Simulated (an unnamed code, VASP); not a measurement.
## MgS: VASP beside the unnamed code

Contents of POSCAR:

```
MgS
1.0
    4.0346224068      0.0000000000      0.0000000000
   -2.0173112034      3.4940854990      0.0000000000
    0.0000000000      0.0000000000      6.4322941800
S Mg
2 2
Direct
    0.6666666667      0.3333333333      0.8792441500
    0.3333333333      0.6666666667      0.3792441500
    0.3333333333      0.6666666667      0.9957548500
    0.6666666667      0.3333333333      0.4957548500
```

File INCAR.step1:

```
SYSTEM = MgS
PREC = Accurate
ENCUT = 520
EDIFF = 1E-5
ISMEAR = -1
SIGMA = 0.05
LREAL = .FALSE.
LASPH = .TRUE.
NELM = 60
ALGO = Normal
ISIF = 2
LWAVE = .TRUE.
LCHARG = .FALSE.
NBANDS = 16
GGA = PE
KPAR = 2
```

Contents of INCAR.step2:

```
SYSTEM = MgS
PREC = Accurate
ENCUT = 520
EDIFF = 1E-6
ISMEAR = -1
SIGMA = 0.05
LREAL = .FALSE.
LASPH = .TRUE.
NELM = 60
ALGO = Normal
ISIF = 2
LWAVE = .FALSE.
LCHARG = .FALSE.
GGA = PE
LHFCALC = .TRUE.
HFSCREEN = 0.2079
PRECFOCK = Normal
NBANDS = 16
ISTART = 1
KPAR = 2
```

The input KPOINTS:

```
regular mesh
0
G
  6 6 4
  0 0 0
```

input

```
crystal:
  lattice:
    - [4.0346224068, 0.0, 0.0]
    - [-2.0173112034, 3.494085499, 0.0]
    - [0.0, 0.0, 6.43229418]
  atoms:
    - { symbol: S, position: [0.6666666667, 0.3333333333, 0.87924415] }
    - { symbol: S, position: [0.3333333333, 0.6666666667, 0.37924415] }
    - { symbol: Mg, position: [0.3333333333, 0.6666666667, 0.99575485] }
    - { symbol: Mg, position: [0.6666666667, 0.3333333333, 0.49575485] }
hamiltonian:
  xc: hse06
  pseudopotentials: { kind: paw }
kpoints:
  mp_grid: { grid: [6, 6, 4] }
  band_path:
    path:
      - [[0.0, 0.0, 0.0], [0.5, 0.0, 0.0], [0.3333333333, 0.3333333333, 0.0], [0.0, 0.0, 0.0], [0.0, 0.0, 0.5], [0.5, 0.0, 0.5], [0.3333333333, 0.3333333333, 0.5], [0.0, 0.0, 0.5]]
      - [[0.5, 0.0, 0.5], [0.5, 0.0, 0.0]]
      - [[0.3333333333, 0.3333333333, 0.0], [0.3333333333, 0.3333333333, 0.5]]
    npoints: 4
scf:
  occupations: { method: fermi_dirac, width: 0.05 }
  n_extra_bands: 10
output:
  forces: true
  stress: true
  eigenvalues: true
  fatbands: false
```

Alike in both runs: functional HSE06; k mesh 6 × 6 × 4; occupations fermi-dirac, width 0.05 eV; no spin polarisation.

|  | VASP | unnamed code |
| --- | --- | --- |
| version | VASP 6.6.1 | unnamed code |
| potentials or method | VASP PAW PBE potentials, release 64 (S, Mg) | unnamed-code PAW |
| plane-wave cutoff (eV) | 520 | 420 |
| valence electrons in the cell | 16 | 32 |
| task | single point | band structure |

```csv
,VASP,unnamed code,unnamed code less VASP
gap on the k mesh at the Fermi level (eV),4.48,4.50,+0.017
least direct gap on the mesh (eV),4.48,4.50,+0.017
pressure (GPa),-0.1,0.0,+0.17
"traceless stress, the component that is largest in VASP (GPa)",-0.14,-0.16,-0.016
rms of the force components (eV/Å),0.031,0.030,-0.0007
```

Atom by atom the forces differ by 0.001 eV/Å (rms over components). The functional is the same, so the differences come from potentials, cutoffs and numerics. VASP's potentials hold 16 valence electrons a cell and the unnamed code's 32, so a difference there can come from the potentials and not from the codes.

Run times:

|  | VASP | unnamed code |
| --- | --- | --- |
| wall time | not given | 48 s |
| run on | 2 cores (one MPI rank each) | 2 threads |
| processor | AMD EPYC 7R43 (Zen 3) | AMD EPYC 7R13 (Zen 3) |
| GPUs | none | 1 NVIDIA H100 GPU |
| launch command | `mpirun -np 2 vasp_std > vasp.out` | not recorded |

Each time is that of a single run on a shared host, so it is rough. A run may also have computed things that aren't shown. The unnamed code was a development build.
